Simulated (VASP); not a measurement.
# GaSb3 (Pm-3m) in VASP: further runs, part 2 of 2

VASP 6.6.1. The steps go on from the part before.

## Step 3: Relaxation of cell and atoms, PBE, target pressure 15 GPa, at which the enthalpy is minimised

Input file INCAR:

```
SYSTEM = GaSb3
  ALGO = Normal
  EDIFF = 1E-7
  EDIFFG = -0.03
  ENCUT = 500
  GGA = PE
  GGA_COMPAT = .False.
  IBRION = 2
  ISIF = 3
  ISMEAR = 0
  LASPH = .True.
  LCHARG = .False.
  LREAL = .False.
  LWAVE = .False.
  NELM = 120
  NELMIN = 4
  NSW = 80
  PREC = Accurate
  PSTRESS = 150.0
  SIGMA = 0.02
```

Input file KPOINTS:

```
k-points
0
Gamma
  5 5 5
  0 0 0
```

Input file POSCAR:

```
GaSb3
1.0
    5.1300000000      0.0000000000      0.0000000000
    0.0000000000      5.1300000000      0.0000000000
    0.0000000000      0.0000000000      5.1300000000
Ga Sb
1 3
Direct
    0.0000000000      0.0000000000      0.0000000000
    0.5000000000      0.0000000000      0.0000000000
    0.0000000000      0.0000000000      0.5000000000
    0.0000000000      0.5000000000      0.0000000000
```

Potentials or basis: VASP PAW PBE potentials, release 64 (Ga_d, Sb).

Run with:

```console
$ cat potpaw_PBE.64/Ga_d/POTCAR potpaw_PBE.64/Sb/POTCAR > POTCAR
$ mpirun -np 1 vasp_std > vasp.out
```

OUTCAR:

```text
SYSTEM = GaSb3
   EDIFF = 1E-7
   EDIFFG = -0.03
   ENCUT = 500
   GGA = PE
   IBRION = 2
   ISIF = 3
   ISMEAR = 0
   LASPH = .True.
   LREAL = .False.
   NELM = 120
   NELMIN = 4
   NSW = 80
   PREC = Accurate
   PSTRESS = 150.0

 ion  position               nearest neighbor table
   1  0.000  0.000  0.000-   2 2.56   3 2.56   4 2.56   3 2.56   4 2.56   2 2.56
   2  0.500  0.000  0.000-   1 2.56   1 2.56   4 3.63   3 3.63   4 3.63   3 3.63   3 3.63   4 3.63
                             3 3.63   4 3.63
   3  0.000  0.000  0.500-   1 2.56   1 2.56   4 3.63   2 3.63   2 3.63   4 3.63   4 3.63   4 3.63
                             2 3.63   2 3.63
   4  0.000  0.500  0.000-   1 2.56   1 2.56   3 3.63   3 3.63   2 3.63   2 3.63   3 3.63   3 3.63
                             2 3.63   2 3.63

  LATTYP: Found a simple cubic cell.
 ALAT       =     5.1300000000

  Lattice vectors:

 A1 = (   5.1300000000,   0.0000000000,   0.0000000000)
 A2 = (   0.0000000000,   5.1300000000,   0.0000000000)
 A3 = (   0.0000000000,   0.0000000000,   5.1300000000)

Analysis of symmetry for initial positions (statically):
=====================================================================
 Subroutine PRICEL returns:
 Original cell was already a primitive cell.

 Routine SETGRP: Setting up the symmetry group for a
 simple cubic supercell.

 Subroutine GETGRP returns: Found 48 space group operations
 (whereof 48 operations were pure point group operations)
[... 135 lines left out ...]
   LRPA    =     F    only Hartree local field effects (RPA)
 conjugate gradient relaxation of ions
 non-spin polarized calculation
 Gauss-broadening in eV      SIGMA  =   0.02
  energy-cutoff  :      500.00
  volume of cell :      135.01
 maximum number of plane-waves:      3447
 NGX is ok and might be reduce to    40

--------------------------------------- Ionic step        1  -------------------------------------------

 number of electron      28.0000002 magnetization

 Free energy of the ion-electron system (eV)
  ---------------------------------------------------
  ext. energy  EPLUGINS =         0.00000000
  ---------------------------------------------------
  free energy    TOTEN  =       -11.93389468 eV

  energy without entropy =      -11.93172750  energy(sigma->0) =      -11.93281109

 E-fermi :   4.6662     XC(G=0):  -8.5498

 val. band max:        4.6345530260   @ k =   0.2000   0.0000   0.0000
 cond. band min:       4.6690218364   @ k =   0.4000   0.4000   0.2000
 fundamental gap:      0.0344688104
 Fermi energy:         4.6661609751

 k-point     1 :       0.0000    0.0000    0.0000
  band No.  band energies     occupation
      1     -11.1468      2.00000
      2     -11.1468      2.00000
      3     -10.9889      2.00000
      4     -10.9889      2.00000
      5     -10.9889      2.00000
      6      -7.7544      2.00000
[... 318 lines left out ...]
--------------------------------------- Ionic step        4  -------------------------------------------

 number of electron      27.9999983 magnetization

 Free energy of the ion-electron system (eV)
  ---------------------------------------------------
  ext. energy  EPLUGINS =         0.00000000
  ---------------------------------------------------
  free energy    TOTEN  =       -10.97546770 eV

  energy without entropy =      -10.97334865  energy(sigma->0) =      -10.97440818

 E-fermi :   5.8895     XC(G=0):  -9.0418

 val. band max:        5.7608330753   @ k =   0.2000   0.0000   0.0000
 cond. band min:       5.8924284793   @ k =   0.4000   0.2000   0.0000
 fundamental gap:      0.1315954040
 Fermi energy:         5.8894525725

 k-point     1 :       0.0000    0.0000    0.0000
  band No.  band energies     occupation
      1     -10.4266      2.00000
      2     -10.4266      2.00000
      3     -10.2211      2.00000
      4     -10.2211      2.00000
      5     -10.2211      2.00000
      6      -7.4527      2.00000
[... 234 lines left out ...]
  energy  without entropy=      -10.9733486549  energy(sigma->0) =      -10.97440818

  enthalpy is  TOTEN    =         0.2735279567 eV   P V=       11.2489956606

 reached required accuracy - stopping structural energy minimisation
```

OSZICAR:

```text
N       E                     dE             d eps       ncg     rms          rms(c)
DAV:   1     0.165666199874E+03    0.16567E+03   -0.11746E+04   360   0.149E+03
DAV:   2     0.807156949999E+00   -0.16486E+03   -0.16258E+03   486   0.312E+02
DAV:   3    -0.116187304812E+02   -0.12426E+02   -0.12045E+02   418   0.874E+01
[... 42 lines left out ...]
DAV:   3    -0.109755295012E+02    0.56075E-03   -0.76623E-04   482   0.464E-01    0.319E-02
DAV:   4    -0.109754676705E+02    0.61831E-04   -0.12248E-04   438   0.170E-01    0.124E-02
DAV:   5    -0.109754677328E+02   -0.62244E-07   -0.98026E-06   458   0.490E-02    0.408E-03
DAV:   6    -0.109754677289E+02    0.38458E-08   -0.24600E-06   366   0.308E-02    0.588E-04
DAV:   7    -0.109754677039E+02    0.25050E-07   -0.30745E-07   326   0.687E-03
   4 F= 0.27352796E+00 E0= 0.27458748E+00  d E =-.432161E+00
```

Wall time 100 s (1 thread of Intel Xeon 8481C, shared host); peak memory 0.26 GiB.

What came out:

* Free energy: -10.9755 eV
* Relaxed volume: 30.04 Å³/atom
* Relaxed cell: a = 4.935 Å, b = 4.935 Å, c = 4.935 Å, α = 90.00°, β = 90.00°, γ = 90.00°
* Space group after relaxing (to 0.1 Å): Pm-3m (No. 221)
* Energy change on relaxing (the run minimises the enthalpy): +239.6 meV/atom
* Ionic steps: 4
* Pressure after relaxing: 14.9 GPa
* Band gap on the k mesh: zero (bands 14 and 15 overlap by 1.13 eV)

The path:
| step | energy change (eV) | largest force (eV/Å) | pressure (GPa) | volume (Å³) |
| --- | --- | --- | --- | --- |
| 1 | 0.0000 | 0.0000 | 6.53 | 135.01 |
| 2 | 3.4380 | 0.0000 | 33.80 | 103.07 |
| 3 | 0.9133 | 0.0000 | 14.56 | 120.64 |
| 4 | 0.9584 | 0.0000 | 14.92 | 120.15 |

Final structure:
```
CELL_PARAMETERS angstrom
4.93451 0.00000 0.00000
0.00000 4.93451 0.00000
0.00000 0.00000 4.93451
ATOMIC_POSITIONS crystal
Ga 0.00000 0.00000 0.00000
Sb 0.50000 0.00000 0.00000
Sb 0.00000 0.00000 0.50000
Sb 0.00000 0.50000 0.00000
```

Caveat: the cell is relaxed towards a set pressure, so the run minimises the enthalpy, not the energy; spin-orbit coupling is left out, which moves the levels of the heavy elements.

The gap in the log of VASP goes by the Fermi energy; the results here count the filled bands.